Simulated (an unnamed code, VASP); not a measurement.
**ZnO in VASP and in the unnamed code**

The input INCAR:

```
SYSTEM = ZnO
PREC     = Accurate       ! precision mode
ENCUT    = 600            ! plane-wave cutoff, eV
EDIFF    = 1E-6           ! SCF threshold, eV
ISMEAR   = 0              ! smearing method
SIGMA    = 0.01           ! smearing width, eV
LREAL    = .FALSE.        ! projectors in reciprocal space
LASPH    = .TRUE.         ! aspherical terms in the spheres
NELM     = 120            ! most SCF steps
ALGO     = Normal         ! electronic algorithm
ISIF     = 2              ! what is computed and relaxed
LWAVE    = .FALSE.        ! write WAVECAR
LCHARG   = .FALSE.        ! write CHGCAR
GGA      = PE             ! functional
NBANDS   = 26             ! bands
GGA_COMPAT= .FALSE.
```

File KPOINTS:

```
Automatic mesh
0
G
  5 5 3
  0 0 0
```

The input POSCAR:

```
ZnO
1.0
    3.2493080000      0.0000000000      0.0000000000
   -1.6246540000      2.8139832700      0.0000000000
    0.0000000000      0.0000000000      5.2057090000
Zn O
2 2
Direct
    0.3333333333      0.6666666667      0.5000000000
    0.6666666667      0.3333333333      0.0000000000
    0.6666666667      0.3333333333      0.3940100000
    0.3333333333      0.6666666667      0.8790100000
```

Input for the unnamed code:

```yaml
crystal:
  lattice:
    - [3.249308, 0.0, 0.0]
    - [-1.624654, 2.81398327, 0.0]
    - [0.0, 0.0, 5.205709]
  atoms:
    - { symbol: Zn, position: [0.3333333333333333, 0.6666666666666666, 0.5] }
    - { symbol: Zn, position: [0.6666666666666666, 0.3333333333333333, 0.0] }
    - { symbol: O, position: [0.6666666666666666, 0.3333333333333333, 0.39401] }
    - { symbol: O, position: [0.3333333333333333, 0.6666666666666666, 0.87901] }
basis:
  ecutwfc: 421.77648681281397
kpoints:
  mp_grid:
    grid: [5, 5, 3]
    shift: [0.0, 0.0, 0.0]
hamiltonian:
  xc: pbe
scf:
  max_iter: 90
  occupations:
    method: fixed
output:
  forces: true
```

Alike in both runs: task single point; functional PBE; k mesh 5 × 5 × 3; no spin polarisation.

```csv
,VASP,unnamed code
version,VASP 6.6.1,unnamed code
potentials or method,"VASP PAW PBE potentials, release 64 (Zn, O), cutoff 600 eV","plane waves, PAW"
occupations,"gaussian, width 0.01 eV",fixed
valence electrons in the cell,36,36
```

```csv
,VASP,unnamed code,unnamed code less VASP
rms of the force components (eV/Å),0.262,0.255,-0.0071
```

Atom by atom the forces differ by 0.008 eV/Å (rms over components).

The k mesh is coarse, so the values compare programs but aren't converged.
